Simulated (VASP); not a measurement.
# Sb in VASP: single point with HSE06

Aim: the single point of Sb with HSE06.

Everything below comes from runs of VASP 6.6.1. Logs are shortened: lines on timing, memory, paths and dates and some standing lists are left out, and cuts for length are marked.

### Step 1. The cell of the first run

The cell holds a slab with vacuum, 2 atoms: a = 4.100 Å, b = 4.100 Å, c = 23.250 Å, α = 90.00°, β = 90.00°, γ = 120.00°.

### Step 2. Single point, HSE06

The input, POSCAR:

```
Sb
1.0
    4.0999439858      0.0000000000      0.0000000000
   -2.0499719929      3.5506556458      0.0000000000
    0.0000000000      0.0000000000     23.2500000000
Sb
2
Direct
    0.0000000000      0.0000000000      0.6104442268
    0.6666666667      0.3333333333      0.6808301581
```

The input, INCAR.step1:

```
SYSTEM = Sb
PREC = Accurate ; ENCUT = 400
EDIFF = 1E-5 ; ISMEAR = 0
SIGMA = 0.04 ; LREAL = .False.
LASPH = .True. ; NELM = 120
ALGO = Normal ; ISIF = 2
LWAVE = .True. ; LCHARG = .False.
LDIPOL = .True. ; IDIPOL = 3
DIPOL = 0.5 0.5 0.646 ; NBANDS = 12
GGA = PE ; GGA_COMPAT = .False.
NELMDL = -8
```

The input, INCAR.step2:

```
SYSTEM = Sb
PREC = Accurate ; ENCUT = 400
EDIFF = 1E-6 ; ISMEAR = 0
SIGMA = 0.04 ; LREAL = .False.
LASPH = .True. ; NELM = 120
ALGO = Normal ; ISIF = 2
LWAVE = .False. ; LCHARG = .False.
LDIPOL = .True. ; IDIPOL = 3
DIPOL = 0.5 0.5 0.646 ; GGA = PE
LHFCALC = .True. ; HFSCREEN = 0.2079
PRECFOCK = Normal ; NBANDS = 12
ISTART = 1 ; GGA_COMPAT = .False.
```

The input, KPOINTS:

```
regular mesh
0
Gamma
  6 6 1
  0 0 0
```

Potentials or basis: VASP PAW PBE potentials, release 64 (Sb).

Command:

```sh
> cat potpaw_PBE.64/Sb/POTCAR > POTCAR
> cp INCAR.step1 INCAR
> mpirun -np 1 vasp_std > vasp.out
> cp INCAR.step2 INCAR
> mpirun -np 1 vasp_std > vasp.out
```

OUTCAR:

```text
SYSTEM = Sb
   PREC = Accurate
   ENCUT = 400
   EDIFF = 1E-6
   ISMEAR = 0
   LREAL = .False.
   LASPH = .True.
   NELM = 120
   ISIF = 2
   GGA = PE
   LHFCALC = .True.
   HFSCREEN = 0.2079
   PRECFOCK = Normal
   ISTART = 1

 ion  position               nearest neighbor table
   1  0.000  0.000  0.610-   2 2.88   2 2.88   2 2.88
   2  0.667  0.333  0.681-   1 2.88   1 2.88   1 2.88

  LATTYP: Found a hexagonal cell.
 ALAT       =     4.0999439858
 C/A-ratio  =     5.6708091819

  Lattice vectors:

 A1 = (   4.0999439858,   0.0000000000,   0.0000000000)
 A2 = (  -2.0499719929,   3.5506556458,   0.0000000000)
 A3 = (   0.0000000000,   0.0000000000,  23.2500000000)

Analysis of symmetry for initial positions (statically):
=====================================================================
 Subroutine PRICEL returns:
 Original cell was already a primitive cell.

 Routine SETGRP: Setting up the symmetry group for a
 hexagonal supercell.

 Subroutine GETGRP returns: Found 12 space group operations
 (whereof  6 operations were pure point group operations)
 out of a pool of 24 trial point group operations.

The static configuration has the point symmetry C_3v.
 The point group associated with its full space group is D_3d.

Analysis of symmetry for dynamics (positions and initial velocities):
=====================================================================
 Subroutine PRICEL returns:
 Original cell was already a primitive cell.

 Routine SETGRP: Setting up the symmetry group for a
 hexagonal supercell.

 Subroutine GETGRP returns: Found 12 space group operations
 (whereof  6 operations were pure point group operations)
 out of a pool of 24 trial point group operations.

The dynamic configuration has the point symmetry C_3v.
 The point group associated with its full space group is D_3d.

 Subroutine INISYM returns: Found 12 space group operations
 (whereof  6 operations are pure point group operations),
 and found     1 'primitive' translations

----------------------------------------------------------------------------------------

                                     Primitive cell

  volume of cell :     338.4616

  direct lattice vectors                    reciprocal lattice vectors
     4.099943986  0.000000000  0.000000000     0.243905771  0.140819063  0.000000000
    -2.049971993  3.550655646  0.000000000     0.000000000  0.281638125  0.000000000
     0.000000000  0.000000000 23.250000000     0.000000000  0.000000000  0.043010753

  length of vectors
     4.099943986  4.099943986 23.250000000     0.281638125  0.281638125  0.043010753

  position of ions in fractional coordinates (direct lattice)
     0.000000000  0.000000000  0.610444227
     0.666666667  0.333333333  0.680830158

  ion indices of the primitive-cell ions
   primitive index   ion index
                 1           1
                 2           2

----------------------------------------------------------------------------------------

 KPOINTS: regular mesh

Automatic generation of k-mesh.
 Grid dimensions read from file:
 generate k-points for:    6    6    1

 Generating k-lattice:

  Cartesian coordinates                     Fractional coordinates (reciprocal lattice)
     0.040650962  0.023469844  0.000000000     0.166666667 -0.000000000  0.000000000
     0.000000000  0.046939688  0.000000000     0.000000000  0.166666667  0.000000000
     0.000000000  0.000000000  0.043010753     0.000000000  0.000000000  1.000000000

  Length of vectors
     0.046939688  0.046939688  0.043010753

  Shift w.r.t. Gamma in fractional coordinates (k-lattice)
     0.000000000  0.000000000  0.000000000

 Subroutine IBZKPT returns following result:
 ===========================================

 Found      7 irreducible k-points:

 Following reciprocal coordinates:
            Coordinates               Weight
  0.000000  0.000000  0.000000      1.000000
  0.166667  0.000000  0.000000      6.000000
  0.333333  0.000000  0.000000      6.000000
  0.500000  0.000000  0.000000      3.000000
  0.166667  0.166667  0.000000      6.000000
  0.333333  0.166667  0.000000     12.000000
  0.333333  0.333333  0.000000      2.000000
   k-points           NKPTS =      7   k-points in BZ     NKDIM =     36   number of bands    NBANDS=     12
   number of dos      NEDOS =    301   number of ions     NIONS =      2
   total plane-waves  NPLWV = 125440
   dimension x,y,z NGX =    28 NGY =   28 NGZ =  160
   dimension x,y,z NGXF=    56 NGYF=   56 NGZF=  320
   ions per type =               2
   NGX,Y,Z   is equivalent  to a cutoff of  11.35, 11.35, 11.44 a.u.
   NGXF,Y,Z  is equivalent  to a cutoff of  22.71, 22.71, 22.88 a.u.
 SYSTEM =  Sb
   PREC   = accura    normal or accurate (medium, high low for compatibility)
   ISTART =      1    job   : 0-new  1-cont  2-samecut
   ICHARG =      0    charge: 1-file 2-atom 10-const
   ISPIN  =      1    spin polarized calculation?
   LNONCOLLINEAR =      F non collinear calculations
   LSORBIT =      F    spin-orbit coupling
   LASPH  =      T    aspherical Exc in radial PAW
   ENCUT  =  400.0 eV  29.40 Ry    5.42 a.u.   6.69  6.69 37.91*2*pi/ulx,y,z
   NELM   =    120;   NELMIN=  2; NELMDL=  0     # of ELM steps
   EDIFF  = 0.1E-05   stopping-criterion for ELM
   LREAL  =      F    real-space projection
   EDIFFG = 0.1E-04   stopping-criterion for IOM
   NSW    =      0    number of steps for IOM
   IBRION =     -1    ionic relax: 0-MD 1-quasi-New 2-CG
   NFREE  =      0    steps in history (QN), initial steepest desc. (CG)
   ISIF   =      2    stress and relaxation
   ISYM   =      3    0-nonsym 1-usesym 2-fastsym
   POTIM  = 0.5000    time-step for ionic-motion
   TEBEG  =    0.0;   TEEND  =   0.0 temperature during run
   PSTRESS=    0.0 pullay stress
   NELECT =      10.0000    total number of electrons
   NUPDOWN=      -1.0000    fix difference up-down
   EMIN   =  10.00;   EMAX   =-10.00  energy-range for DOS
   EFERMI =   0.00;   METHOD = LEGACY
   ISMEAR =     0;   SIGMA  =   0.04  broadening in eV -4-tet -1-fermi 0-gaus
   EFERMI_NEDOS =   21; number of points for ismear=-14 and -15
   IALGO  =     38    algorithm
   IMIX   =      1    mixing-type and parameters
     AMIX     =   0.40;   BMIX     =  1.00
     AMIX_MAG =   1.60;   BMIX_MAG =  1.00
  volume/ion in A,a.u.               =     169.23      1142.03
  Fermi-wavevector in a.u.,A,eV,Ry     =   0.506102  0.956395  3.484991  0.256140
  Thomas-Fermi vector in A             =   1.516956
   LORBIT       =      0    0 simple, 1 ext, 2 COOP (PROOUT), +10 PAW based schemes
   GGA     = PE    functional components
   LHFCALC =     T    Hartree Fock is set to
   PRECFOCK=normal    Normal, Fast or Accurate (Low or Medium for compatibility)
   ENCUT4O =  -1.0   cutoff for four orbital integrals eV
   NKREDX  =     1    reduce k-point grid by
   NKREDY  =     1    reduce k-point grid by
   NKREDZ  =     1    reduce k-point grid by
   AEXX    =    0.2500 exact exchange contribution
   HFSCREEN=    0.2079 screening length (either q_TF or 0.3 A-1)
   HFSCREENC=   0.2079 screening length for correlation (either q_TF or 0.3 A-1)
   ENCUTFOCK=  -1.0 apply spherical cutoff to Coloumb kernel
   IVDW    =     0    specifies the selected vdW correction
   LEPSILON=     F    determine dielectric tensor
   LRPA    =     F    only Hartree local field effects (RPA)
 non-spin polarized calculation
 Gauss-broadening in eV      SIGMA  =   0.04
  energy-cutoff  :      400.00
  volume of cell :      338.46
 maximum number of plane-waves:      6195
 NGX is ok and might be reduce to    28

 dipolmoment           0.000000      0.000000     -0.000000 electrons x Angstroem

 number of electron      10.0000000 magnetization

 dipolmoment           0.000000      0.000000      0.000002 electrons x Angstroem

 Free energy of the ion-electron system (eV)
  ---------------------------------------------------
  ext. energy  EPLUGINS =         0.00000000
  ---------------------------------------------------
  free energy    TOTEN  =       -10.00389364 eV

  energy without entropy =      -10.00389364  energy(sigma->0) =      -10.00389364

 E-fermi :  -2.9880     XC(G=0):  -1.9495

 val. band max:       -3.2134580181   @ k =   0.0000   0.0000   0.0000
 cond. band min:      -1.4035816873   @ k =   0.3333   0.0000   0.0000
 fundamental gap:      1.8098763307
 Fermi energy:        -2.9879788126

 k-point     1 :       0.0000    0.0000    0.0000
  band No.  band energies     occupation
      1     -15.6746      2.00000
      2     -10.0566      2.00000
      3      -3.8459      2.00000
      4      -3.2135      2.00000
      5      -3.2135      2.00000
      6      -0.9619      0.00000
      7       0.2473      0.00000
      8       0.2473      0.00000
      9       1.6281      0.00000
     10       1.8471      0.00000
     11       2.4077      0.00000
     12       2.8566      0.00000

 k-point     2 :       0.1667    0.0000    0.0000
  band No.  band energies     occupation
      1     -15.3457      2.00000
      2     -10.0612      2.00000
      3      -5.1578      2.00000
      4      -3.8137      2.00000
      5      -3.7508      2.00000
      6      -0.8378      0.00000
      7       0.7889      0.00000
      8       0.8175      0.00000
      9       1.9922      0.00000
     10       2.2015      0.00000
     11       2.7259      0.00000
     12       3.1827      0.00000

 k-point     3 :       0.3333    0.0000    0.0000
  band No.  band energies     occupation
      1     -14.4153      2.00000
      2     -10.6864      2.00000
      3      -6.5442      2.00000
      4      -4.6293      2.00000
      5      -4.0970      2.00000
      6      -1.4036      0.00000
      7       0.5370      0.00000
      8       1.1220      0.00000
      9       2.7572      0.00000
     10       2.8899      0.00000
     11       3.4877      0.00000
     12       3.9976      0.00000

 k-point     4 :       0.5000    0.0000    0.0000
  band No.  band energies     occupation
      1     -13.5002      2.00000
      2     -11.7209      2.00000
      3      -6.4430      2.00000
      4      -4.9455      2.00000
      5      -4.7890      2.00000
      6      -1.0246      0.00000
      7      -0.1693      0.00000
      8       1.0974      0.00000
      9       2.5146      0.00000
     10       4.2569      0.00000
     11       4.3511      0.00000
     12       4.6661      0.00000

 k-point     5 :       0.1667    0.1667    0.0000
  band No.  band energies     occupation
      1     -14.7093      2.00000
      2     -10.3694      2.00000
      3      -6.1303      2.00000
      4      -5.2233      2.00000
      5      -3.7778      2.00000
      6      -0.4274      0.00000
      7       0.2008      0.00000
      8       1.3450      0.00000
      9       2.5777      0.00000
     10       2.6861      0.00000
     11       3.1995      0.00000
     12       3.6975      0.00000

 k-point     6 :       0.3333    0.1667    0.0000
  band No.  band energies     occupation
      1     -13.5975      2.00000
      2     -11.4714      2.00000
      3      -6.5335      2.00000
      4      -5.7427      2.00000
      5      -4.4841      2.00000
      6      -0.5526      0.00000
      7       0.2303      0.00000
      8       0.9741      0.00000
      9       3.1107      0.00000
     10       3.7637      0.00000
     11       4.2671      0.00000
     12       4.7441      0.00000

 k-point     7 :       0.3333    0.3333    0.0000
  band No.  band energies     occupation
      1     -12.4956      2.00000
      2     -12.4956      2.00000
      3      -7.1092      2.00000
      4      -5.1844      2.00000
      5      -5.1844      2.00000
      6      -1.1691      0.00000
      7       1.1198      0.00000
      8       1.1198      0.00000
      9       4.0590      0.00000
     10       4.8794      0.00000
     11       4.8795      0.00000
     12       5.3682      0.00000

------------------------ aborting loop because EDIFF is reached ----------------------------------------

 vacuum level on the upper side and lower side of the slab       (xc-potential included)         0.002         0.001

  FORCE on cell =-STRESS in cart. coord.  units (eV):
  Direction    XX          YY          ZZ          XY          YZ          ZX
  --------------------------------------------------------------------------------------
  -------------------------------------------------------------------------------------
  Total       -0.6743351     -0.6743351     -0.7634539     -0.0000000     -0.0000000     -0.0000000
  in kB       -3.1921031     -3.1921031     -3.6139650     -0.0000000     -0.0000000     -0.0000000
  external PRESSURE =      -3.3327237 kB  Pullay stress =       0.0000000 kB

 VOLUME and BASIS-vectors are now :
 -----------------------------------------------------------------------------
  energy-cutoff  :      400.00
  volume of cell :      338.46
      direct lattice vectors                 reciprocal lattice vectors
     4.099943986  0.000000000  0.000000000     0.243905771  0.140819063  0.000000000
    -2.049971993  3.550655646  0.000000000     0.000000000  0.281638125  0.000000000
     0.000000000  0.000000000 23.250000000     0.000000000  0.000000000  0.043010753

 POSITION                                       TOTAL-FORCE (eV/Angst)
 -----------------------------------------------------------------------------------
      0.00000      0.00000     14.19283        -0.000000     -0.000000      0.465070
      2.04997      1.18355     15.82930         0.000000      0.000000     -0.465070
 -----------------------------------------------------------------------------------
    total drift:                               -0.000000     -0.000000     -0.000014

  FREE ENERGIE OF THE ION-ELECTRON SYSTEM (eV)
  ---------------------------------------------------
  free  energy   TOTEN  =       -10.0038936433 eV

  energy  without entropy=      -10.0038936433  energy(sigma->0) =      -10.00389364

 vacuum level on the upper side and lower side of the slab         2.040         2.040
```

Wall time 8 min (1 thread of Intel Xeon (Emerald Rapids), shared host); peak memory 0.48 GiB.

Results:

```
Free energy            : -10.0039 eV
Largest force          : 0.465 eV/Å
Band gap on the k mesh : 1.81 eV (least direct gap 2.25 eV)
```

Forces in eV/Å, atoms in the order of the input:
```
Sb   0.000  0.000  0.465
Sb   0.000  0.000 -0.465
```

Caveat: the PAW data sets were made with another functional, which shifts forces and pressure a little; spin-orbit coupling is left out, which moves the levels of the heavy elements.
